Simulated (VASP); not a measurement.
Runs of VASP 6.6.1 on Se. The structure is that of space group Im-3m (No. 229), or close to it. The cells are those of the table. This isn't the form of Se at room conditions, which is trigonal, of chains.

```csv
task,cell,gap on the mesh (eV),pressure (GPa)
single point,"a = 2.722 Å, angles 109.5°, 1 atom",none,(a)
single point,"a = 2.337 Å, angles 109.5°, 1 atom",none,255.1
single point,"a = 2.579 Å, angles 109.5°, 1 atom",none,76.1
relaxation of cell and atoms,"relaxed to 250 GPa from a = 2.399 Å, angles 109.5°, 1 atom",none,249.9
```

Alike in all rows: level PBEsol; potentials or basis VASP PAW PBE potentials, release 64 (Se); no spin polarisation; k mesh 20 × 20 × 20; cutoff (eV) 500; smearing gaussian 0.1 eV.

Q: Fill in the values left out.

A: (a) 30.4.

Caveats: the PAW data sets were made with another functional, which shifts forces and pressure a little; the cell stands under pressure (at least some runs); the cell is relaxed towards a set pressure, so the run minimises the enthalpy, not the energy (at least some runs).

A k mesh can miss the band edges, and the runs leave out spin-orbit coupling on Se.

A gap of «none» marks levels without a gap at the run's occupations.

Wall times: PBEsol single point (3 runs), 14 to 36 s each; PBEsol cell relaxation, 42 s. They ran on one MPI rank of Intel Xeon (Emerald Rapids) or Intel Xeon 8481C. Launch command: `mpirun -np 1 vasp_std > vasp.out`. This isn't a like-for-like benchmark. The hosts were shared, so the times are rough.
